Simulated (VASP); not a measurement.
# Ge (I4_1/amd) in VASP: notebook

The runs below take Ge through single point, with r2SCAN.

Everything below comes from runs of VASP 6.6.1. Logs are shortened: lines on timing, memory, paths and dates and some standing lists are left out, and cuts for length are marked.

## (1) The cell of the first run

It takes space group I4_1/amd (No. 141, tetragonal). Conventional cell: a = 3.900 Å, b = 3.900 Å, c = 5.658 Å, α = 90.00°, β = 90.00°, γ = 90.00°. Ge (site symmetry -4m2) has 4 Ge at 2.41 Å within 3.2 Å.

## (2) Single point, r2SCAN (strain -0.025 along x and y, +0.000 along z)

POSCAR reads:

```
Ge
1.0
    0.0000000000      2.7580507500      2.8287700000
    2.7580507500      0.0000000000      2.8287700000
    2.7580507500      2.7580507500      0.0000000000
Ge
2
Direct
    0.5000000000      0.5000000000      0.5000000000
    0.7500000000      0.7500000000      0.7500000000
```

INCAR.step1 reads:

```
ALGO = Normal
EDIFF = 1E-4
ENCUT = 520
GGA = PE
ISMEAR = 0
LASPH = True
LCHARG = False
LREAL = False
LWAVE = True
NBANDS = 21
NELM = 60
PREC = Accurate
SIGMA = 0.05
```

INCAR.step2 reads:

```
ALGO = Normal
EDIFF = 1E-7
ENCUT = 520
ISIF = 2
ISMEAR = 0
ISTART = 1
LASPH = True
LCHARG = True
LELF = True
LMIXTAU = True
LREAL = False
LVHAR = True
LWAVE = False
METAGGA = R2SCAN
NBANDS = 21
NELM = 60
PREC = Accurate
SIGMA = 0.05
```

KPOINTS reads:

```
k-points
0
Gamma
  10 10 10
```

Potentials or basis: VASP PAW PBE potentials, release 64 (Ge_d).

Started as:

```console
cat potpaw_PBE.64/Ge_d/POTCAR > POTCAR
cp INCAR.step1 INCAR
mpirun -np 1 vasp_std > vasp.out
cp INCAR.step2 INCAR
mpirun -np 1 vasp_std > vasp.out
```

OUTCAR:

```text
EDIFF = 1E-7
   ENCUT = 520
   ISIF = 2
   ISMEAR = 0
   ISTART = 1
   LASPH = True
   LREAL = False
   METAGGA = R2SCAN
   NELM = 60
   PREC = Accurate

 ion  position               nearest neighbor table
   1  0.500  0.500  0.500-   2 2.41   2 2.41   2 2.41   2 2.41
   2  0.750  0.750  0.750-   1 2.41   1 2.41   1 2.41   1 2.41

  LATTYP: Found a body centered tetragonal cell.
 ALAT       =     3.9004727764
 C/A-ratio  =     1.4504754486

  Lattice vectors:

 A1 = (  -2.7580507500,   0.0000000000,   2.8287700000)
 A2 = (   2.7580507500,   0.0000000000,   2.8287700000)
 A3 = (   0.0000000000,   2.7580507500,  -2.8287700000)

Analysis of symmetry for initial positions (statically):
=====================================================================
 Subroutine PRICEL returns:
 Original cell was already a primitive cell.

 Routine SETGRP: Setting up the symmetry group for a
 body centered tetragonal supercell.

 Subroutine GETGRP returns: Found 16 space group operations
 (whereof  8 operations were pure point group operations)
 out of a pool of 16 trial point group operations.

The static configuration has the point symmetry D_2d.
 The point group associated with its full space group is D_4h.

Analysis of symmetry for dynamics (positions and initial velocities):
=====================================================================
 Subroutine PRICEL returns:
 Original cell was already a primitive cell.

 Routine SETGRP: Setting up the symmetry group for a
 body centered tetragonal supercell.

 Subroutine GETGRP returns: Found 16 space group operations
 (whereof  8 operations were pure point group operations)
 out of a pool of 16 trial point group operations.

The dynamic configuration has the point symmetry D_2d.
 The point group associated with its full space group is D_4h.

 Subroutine INISYM returns: Found 16 space group operations
 (whereof  8 operations are pure point group operations),
 and found     1 'primitive' translations

----------------------------------------------------------------------------------------

                                     Primitive cell

  volume of cell :      43.0360

  direct lattice vectors                    reciprocal lattice vectors
     0.000000000  2.758050750  2.828770000    -0.181287455  0.181287455  0.176755268
     2.758050750  0.000000000  2.828770000     0.181287455 -0.181287455  0.176755268
[... 83 lines left out ...]
   ENCUT  =  520.0 eV  38.22 Ry    6.18 a.u.   7.35  7.35  7.25*2*pi/ulx,y,z
   NELM   =     60;   NELMIN=  2; NELMDL=  0     # of ELM steps
   EDIFF  = 0.1E-06   stopping-criterion for ELM
   LREAL  =      F    real-space projection
   EDIFFG = 0.1E-05   stopping-criterion for IOM
   NSW    =      0    number of steps for IOM
   IBRION =     -1    ionic relax: 0-MD 1-quasi-New 2-CG
   NFREE  =      0    steps in history (QN), initial steepest desc. (CG)
   ISIF   =      2    stress and relaxation
   ISYM   =      2    0-nonsym 1-usesym 2-fastsym
   POTIM  = 0.5000    time-step for ionic-motion
   TEBEG  =    0.0;   TEEND  =   0.0 temperature during run
   PSTRESS=    0.0 pullay stress
   NELECT =      28.0000    total number of electrons
   NUPDOWN=      -1.0000    fix difference up-down
   EMIN   =  10.00;   EMAX   =-10.00  energy-range for DOS
   EFERMI =   0.00;   METHOD = LEGACY
   ISMEAR =     0;   SIGMA  =   0.05  broadening in eV -4-tet -1-fermi 0-gaus
   EFERMI_NEDOS =   21; number of points for ismear=-14 and -15
   IALGO  =     38    algorithm
   IMIX   =      4    mixing-type and parameters
     AMIX     =   0.40;   BMIX     =  1.00
     AMIX_MAG =   1.60;   BMIX_MAG =  1.00
  volume/ion in A,a.u.               =      21.52       145.21
  Fermi-wavevector in a.u.,A,eV,Ry     =   1.418568  2.680705 27.379478  2.012335
  Thomas-Fermi vector in A             =   2.539680
   LORBIT       =      0    0 simple, 1 ext, 2 COOP (PROOUT), +10 PAW based schemes
   METAGGA = R2SCAN    functional components
   LHFCALC =     F    Hartree Fock is set to
   AEXX    =    0.0000 exact exchange contribution
   IVDW    =     0    specifies the selected vdW correction
   LEPSILON=     F    determine dielectric tensor
   LRPA    =     F    only Hartree local field effects (RPA)
 non-spin polarized calculation
 Gauss-broadening in eV      SIGMA  =   0.05
  energy-cutoff  :      520.00
  volume of cell :       43.04
 maximum number of plane-waves:      1179
 NGX is ok and might be reduce to    30

 number of electron      27.9999997 magnetization

 Free energy of the ion-electron system (eV)
  ---------------------------------------------------
  ext. energy  EPLUGINS =         0.00000000
  ---------------------------------------------------
  free energy    TOTEN  =       -27.69717824 eV

  energy without entropy =      -27.69717824  energy(sigma->0) =      -27.69717824

 E-fermi :   5.6799     XC(G=0): -11.0880

 val. band max:        5.3896431739   @ k =   0.0000   0.0000   0.0000
 cond. band min:       5.9177760444   @ k =   0.5000   0.0000   0.0000
 fundamental gap:      0.5281328706
 Fermi energy:         5.6798839900

 k-point     1 :       0.0000    0.0000    0.0000
  band No.  band energies     occupation
      1     -20.2628      2.00000
      2     -20.2628      2.00000
      3     -20.2548      2.00000
      4     -20.2185      2.00000
      5     -20.2144      2.00000
      6     -19.9772      2.00000
[... 565 lines left out ...]
     20      17.8818      0.00000
     21      17.9940      0.00000

 [... further k-points ...]

------------------------ aborting loop because EDIFF is reached ----------------------------------------

  FORCE on cell =-STRESS in cart. coord.  units (eV):
  Direction    XX          YY          ZZ          XY          YZ          ZX
  --------------------------------------------------------------------------------------
  -------------------------------------------------------------------------------------
  Total        1.5396977      1.5396977      0.9252484      0.0000000      0.0000000      0.0000000
  in kB       57.3210189     57.3210189     34.4458401      0.0000000      0.0000000      0.0000000
  external PRESSURE =      49.6959593 kB  Pullay stress =       0.0000000 kB

 VOLUME and BASIS-vectors are now :
 -----------------------------------------------------------------------------
  energy-cutoff  :      520.00
  volume of cell :       43.04
      direct lattice vectors                 reciprocal lattice vectors
     0.000000000  2.758050750  2.828770000    -0.181287455  0.181287455  0.176755268
     2.758050750  0.000000000  2.828770000     0.181287455 -0.181287455  0.176755268
     2.758050750  2.758050750  0.000000000     0.181287455  0.181287455 -0.176755268

 POSITION                                       TOTAL-FORCE (eV/Angst)
 -----------------------------------------------------------------------------------
      2.75805      2.75805      2.82877        -0.000000     -0.000000      0.000000
      4.13708      4.13708      4.24315         0.000000      0.000000     -0.000000
 -----------------------------------------------------------------------------------
    total drift:                                0.000000     -0.000000     -0.000000

  FREE ENERGIE OF THE ION-ELECTRON SYSTEM (eV)
  ---------------------------------------------------
  free  energy   TOTEN  =       -27.6971782403 eV

  energy  without entropy=      -27.6971782403  energy(sigma->0) =      -27.69717824
```

OUTCAR.step1:

```text
EDIFF = 1E-4
   ENCUT = 520
   GGA = PE
   ISMEAR = 0
   LASPH = True
[... 800 lines left out ...]
 -----------------------------------------------------------------------------------
      2.75805      2.75805      2.82877         0.000000      0.000000      0.000000
      4.13708      4.13708      4.24315        -0.000000     -0.000000     -0.000000
 -----------------------------------------------------------------------------------
    total drift:                                0.000000     -0.000000      0.000000

  FREE ENERGIE OF THE ION-ELECTRON SYSTEM (eV)
  ---------------------------------------------------
  free  energy   TOTEN  =        -8.9229964145 eV

  energy  without entropy=       -8.9229962364  energy(sigma->0) =       -8.92299633
```

Run time: 6 min. Hardware: 1 thread of Intel Xeon Platinum 8259CL at 2.50GHz (Skylake/Cascade Lake), shared host; peak memory 0.21 GiB.

What came out:

```yaml
Free_energy: -27.6972 eV
Pressure: 5.0 GPa
Band_gap_on_the_k_mesh: 0.53 eV (least direct gap 0.82 eV)
```

Caveat: the cell differs from its parent crystal (strain -0.025 along x and y, +0.000 along z); the cell stands under pressure; the PAW data sets were made with another functional, which shifts forces and pressure a little. A k mesh can miss the band edges.

## (3) Single point, r2SCAN (strain +0.000 along x and y, -0.025 along z)

POSCAR reads:

```
Ge
1.0
    0.0000000000      2.8287700000      2.7580507500
    2.8287700000      0.0000000000      2.7580507500
    2.8287700000      2.8287700000      0.0000000000
Ge
2
Direct
    0.5000000000      0.5000000000      0.5000000000
    0.7500000000      0.7500000000      0.7500000000
```

INCAR.step1 reads:

```
SYSTEM = Ge
ALGO = Normal
EDIFF = 1E-4
ENCUT = 520
GGA = PE
ISMEAR = 0
LASPH = .TRUE.
LCHARG = .FALSE.
LREAL = .FALSE.
LWAVE = .TRUE.
NBANDS = 21
NELM = 80
PREC = Accurate
SIGMA = 0.05
```

INCAR.step2 reads:

```
SYSTEM = Ge
ALGO = Normal
EDIFF = 1E-7
ENCUT = 520
ISIF = 2
ISMEAR = 0
ISTART = 1
LASPH = .TRUE.
LCHARG = .FALSE.
LMIXTAU = .TRUE.
LREAL = .FALSE.
LWAVE = .FALSE.
METAGGA = R2SCAN
NBANDS = 21
NELM = 80
PREC = Accurate
SIGMA = 0.05
```

KPOINTS reads:

```
k-points
0
G
  10 10 10
  0 0 0
```

Potentials or basis: VASP PAW PBE potentials, release 64 (Ge_d).

Started as:

```console
cat potpaw_PBE.64/Ge_d/POTCAR > POTCAR
cp INCAR.step1 INCAR
mpirun -np 1 vasp_std > vasp.out
cp INCAR.step2 INCAR
mpirun -np 1 vasp_std > vasp.out
```

Wall time 7.4 min (1 thread of Intel Xeon Platinum 8259CL at 2.50GHz (Skylake/Cascade Lake), shared host); peak memory 0.21 GiB.

It converged, with:

```yaml
Free_energy: -27.7243 eV
Pressure: 2.7 GPa
Band_gap_on_the_k_mesh: 0.38 eV (least direct gap 0.51 eV)
```

Stress tensor (GPa, compression positive):
```
2.02 0.00 0.00
0.00 2.02 0.00
0.00 0.00 4.08
```

Levels at points of the mesh, in eV from the valence-band top:
| k point | band 12 | band 13 | band 14 | band 15 | band 16 | band 17 |
| --- | --- | --- | --- | --- | --- | --- |
| (0.00, 0.00, 0.00) | -0.21 | -0.21 | 0.00 | 0.51 | 2.50 | 2.63 |
| (0.50, 0.00, 0.00) | -8.13 | -1.78 | -1.54 | 0.38 | 3.79 | 3.97 |
| (0.50, 0.50, 0.00) | -9.37 | -3.58 | -3.58 | 0.66 | 0.66 | 10.20 |
| (0.50, 0.00, 0.50) | -9.50 | -3.39 | -3.39 | 0.88 | 0.88 | 10.14 |

Caveat: the cell differs from its parent crystal (strain +0.000 along x and y, -0.025 along z); the PAW data sets were made with another functional, which shifts forces and pressure a little. A k mesh can miss the band edges.

## (4) Single point, r2SCAN (strain -0.025 along x and y, +0.025 along z)

POSCAR reads:

```
Ge
1.0
    0.0000000000      2.7580507500      2.8994892500
    2.7580507500      0.0000000000      2.8994892500
    2.7580507500      2.7580507500      0.0000000000
Ge
2
Direct
    0.5000000000      0.5000000000      0.5000000000
    0.7500000000      0.7500000000      0.7500000000
```

INCAR.step1 reads:

```
SYSTEM = Ge
  PREC = Accurate
  ENCUT = 520
  ISMEAR = 0
  SIGMA = 0.05
  LREAL = .False.
  LASPH = .True.
  NELM = 60
  NBANDS = 21
  GGA = PE
  ALGO = Normal
  EDIFF = 1E-4
  LWAVE = .True.
  LCHARG = .False.
```

INCAR.step2 reads:

```
SYSTEM = Ge
  PREC = Accurate
  ENCUT = 520
  EDIFF = 1E-7
  ISMEAR = 0
  SIGMA = 0.05
  LREAL = .False.
  LASPH = .True.
  NELM = 60
  ALGO = Normal
  ISIF = 2
  LWAVE = .False.
  LCHARG = .True.
  METAGGA = R2SCAN
  LMIXTAU = .True.
  LELF = .True.
  LVHAR = .True.
  NBANDS = 21
  ISTART = 1
```

KPOINTS reads:

```
regular mesh
0
Gamma
  10 10 10
  0 0 0
```

Started as:

```console
cat potpaw_PBE.64/Ge_d/POTCAR > POTCAR
cp INCAR.step1 INCAR
mpirun -np 1 vasp_std > vasp.out
cp INCAR.step2 INCAR
mpirun -np 1 vasp_std > vasp.out
```

Run time: 10 min. Hardware: 1 thread of Intel Xeon Platinum 8259CL at 2.50GHz (Skylake/Cascade Lake), shared host; peak memory 0.21 GiB.

The run converged. Its results:

* Free energy: -27.7080 eV
* Pressure: 2.8 GPa
* Band gap on the k mesh: 0.33 eV (least direct gap 0.48 eV)

Stress tensor (GPa, compression positive):
```
 4.28  0.00  0.00
 0.00  4.28  0.00
 0.00  0.00 -0.30
```

Levels at points of the mesh, in eV from the valence-band top:
| k point | band 10 | band 11 | band 12 | band 13 | band 14 | band 15 | band 16 | band 17 | band 18 | band 19 |
| --- | --- | --- | --- | --- | --- | --- | --- | --- | --- | --- |
| (0.00, 0.00, 0.00) | -25.38 | -13.66 | -0.44 | 0.00 | 0.00 | 0.48 | 2.50 | 2.50 | 2.77 | 7.00 |
| (0.50, 0.00, 0.00) | -25.35 | -11.39 | -8.14 | -1.92 | -1.42 | 0.33 | 3.77 | 4.03 | 7.56 | 11.09 |
| (0.50, 0.50, 0.00) | -25.34 | -9.65 | -9.65 | -3.21 | -3.21 | 1.10 | 1.10 | 10.14 | 10.14 | 12.30 |
| (0.50, 0.00, 0.50) | -25.35 | -9.38 | -9.38 | -3.58 | -3.58 | 0.65 | 0.65 | 10.02 | 10.02 | 12.26 |

Caveat: the cell differs from its parent crystal (strain -0.025 along x and y, +0.025 along z); the PAW data sets were made with another functional, which shifts forces and pressure a little. A k mesh can miss the band edges.

## (5) Single point, r2SCAN (strain +0.000 along x and y, +0.025 along z)

POSCAR reads:

```
Ge
1.0
    0.0000000000      2.8287700000      2.8994892500
    2.8287700000      0.0000000000      2.8994892500
    2.8287700000      2.8287700000      0.0000000000
Ge
2
Direct
    0.5000000000      0.5000000000      0.5000000000
    0.7500000000      0.7500000000      0.7500000000
```

INCAR.step1: that of step 4 with these lines changed.

```diff
@@ -7,3 +7,3 @@
   LASPH = .True.
-  NELM = 60
+  NELM = 80
   NBANDS = 21
```

INCAR.step2 reads:

```
SYSTEM = Ge
  PREC = Accurate
  ENCUT = 520
  EDIFF = 1E-6
  ISMEAR = 0
  SIGMA = 0.05
  LREAL = .False.
  LASPH = .True.
  NELM = 80
  ALGO = Normal
  ISIF = 2
  LWAVE = .False.
  LCHARG = .False.
  METAGGA = R2SCAN
  LMIXTAU = .True.
  NBANDS = 21
  ISTART = 1
```

KPOINTS is that of step 4.

Started as:

```console
cat potpaw_PBE.64/Ge_d/POTCAR > POTCAR
cp INCAR.step1 INCAR
mpirun -np 1 vasp_std > vasp.out
cp INCAR.step2 INCAR
mpirun -np 1 vasp_std > vasp.out
```

It took 6.1 min on 1 thread of Intel Xeon Platinum 8259CL at 2.50GHz (Skylake/Cascade Lake), shared host; peak memory 0.22 GiB.

Results (log left out):

* Free energy: -27.7357 eV
* Pressure: -1.0 GPa
* Band gap on the k mesh: 0.09 eV

Stress tensor (GPa, compression positive):
```
-0.33  0.00  0.00
 0.00 -0.33  0.00
 0.00  0.00 -2.39
```

Levels at points of the mesh, in eV from the valence-band top:
```csv
k point,band 10,band 11,band 12,band 13,band 14,band 15,band 16,band 17,band 18,band 19
"(0.00, 0.00, 0.00)",-25.27,-13.18,-0.20,0.00,0.00,0.09,2.59,2.59,2.73,6.93
"(0.50, 0.00, 0.00)",-25.24,-11.05,-7.82,-1.63,-1.40,0.28,3.86,3.99,7.57,10.93
"(0.50, 0.50, 0.00)",-25.23,-9.27,-9.27,-3.09,-3.09,1.07,1.07,9.80,9.80,11.94
"(0.50, 0.00, 0.50)",-25.24,-9.15,-9.15,-3.26,-3.26,0.87,0.87,9.80,9.80,11.99
```

Caveat: the cell differs from its parent crystal (strain +0.000 along x and y, +0.025 along z); the PAW data sets were made with another functional, which shifts forces and pressure a little. A k mesh can miss the band edges.

## (6) The runs side by side

```tsv
cell	gap on the mesh (eV)	pressure (GPa)
a = 3.951, b = 3.951, c = 3.900 Å, angles 60.4, 60.4, 59.2°, 2 atoms	0.53	5.0
a = 3.951, b = 3.951, c = 4.000 Å, angles 59.6, 59.6, 60.8°, 2 atoms	0.38	2.7
a = 4.002, b = 4.002, c = 3.900 Å, angles 60.8, 60.8, 58.3°, 2 atoms	0.33	2.8
a = 4.051, b = 4.051, c = 4.000 Å, angles 60.4, 60.4, 59.2°, 2 atoms	0.09	-1.0
```

Alike in all rows: task single point; level r2SCAN; potentials or basis VASP PAW PBE potentials, release 64 (Ge_d); no spin polarisation; k mesh 10 × 10 × 10; cutoff (eV) 520; smearing gaussian 0.05 eV.

Caveats: the PAW data sets were made with another functional, which shifts forces and pressure a little; the cell stands under pressure (at least some runs).

Total energies depend on the potentials used, so only differences within one code and one set of settings carry meaning.
